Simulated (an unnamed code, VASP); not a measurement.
**Al32Cu: VASP beside the unnamed code**

```
Al Cu
1.0
     8.10000    0.00000    0.00000
     0.00000    8.10000    0.00000
     0.00000    0.00000    8.10000
Al Cu
32 1
Direct
  0.50989 0.00008 0.00018
  0.75059 0.24017 0.00019
  0.75009 0.00000 0.25309
  0.99023 0.00008 0.00020
  0.24971 0.20978 0.99978
  0.54179 0.49994 0.99975
  0.75058 0.75982 0.00019
  0.25023 0.00008 0.25989
  0.50361 0.24671 0.25355
  0.75057 0.50002 0.25988
  0.50313 0.00000 0.50007
  0.75010 0.24712 0.50008
  0.75011 0.00001 0.74729
  0.96095 0.49995 0.99981
  0.24970 0.79061 0.99977
  0.99660 0.24634 0.25392
  0.24968 0.49994 0.29148
  0.50355 0.75330 0.25349
  0.99734 0.00001 0.50010
  0.25024 0.24017 0.50046
  0.50989 0.50002 0.50045
  0.75010 0.75293 0.50008
  0.25025 0.00008 0.74023
  0.50390 0.24642 0.74661
  0.75059 0.50003 0.74022
  0.99665 0.75367 0.25387
  0.99022 0.50003 0.50046
  0.25024 0.75983 0.50045
  0.99634 0.24610 0.74628
  0.24973 0.49995 0.71064
  0.50385 0.75359 0.74667
  0.99639 0.75393 0.74633
  0.25173 0.50026 0.00134
```

Alike in both runs: functional PBE; dispersion D3(BJ); k mesh 2 × 2 × 2; occupations fermi-dirac, width 0.05 eV; no spin polarisation.

The unnamed code relaxed the structure, and its values are those at the end. VASP's run is a single point on that final structure, the one shown.

|  | VASP | unnamed code |
| --- | --- | --- |
| version | VASP 6.6.1 | unnamed code |
| potentials or method | VASP PAW PBE potentials, release 64 (Al, Cu) | scalar-relativistic, plane waves, PAW |
| plane-wave cutoff (eV) | 520 | 420 |
| valence electrons in the cell | 107 | 115 |

|  | VASP | unnamed code | unnamed code less VASP |
| --- | --- | --- | --- |
| rms of the force components (eV/Å) | 0.011 | 0.010 | -0.0010 |

VASP's potentials hold 107 valence electrons a cell and the unnamed code's 115, so a difference there can come from the potentials and not from the codes.

The k mesh is coarse, so the values compare programs but aren't converged.

Cost of the runs:

- unnamed code: 39 s of wall time on 2 threads of an Arm Neoverse V2, started by `dft run input.yaml --threads 2 --pin off --max-ram 5120MiB --backend cpu --events-out ev --progress --plain --runs-dir out`.

Each time is that of a single run on a shared host, so it is rough. The unnamed code's time covers its whole relaxation, of 5 steps. The unnamed code was a development build.
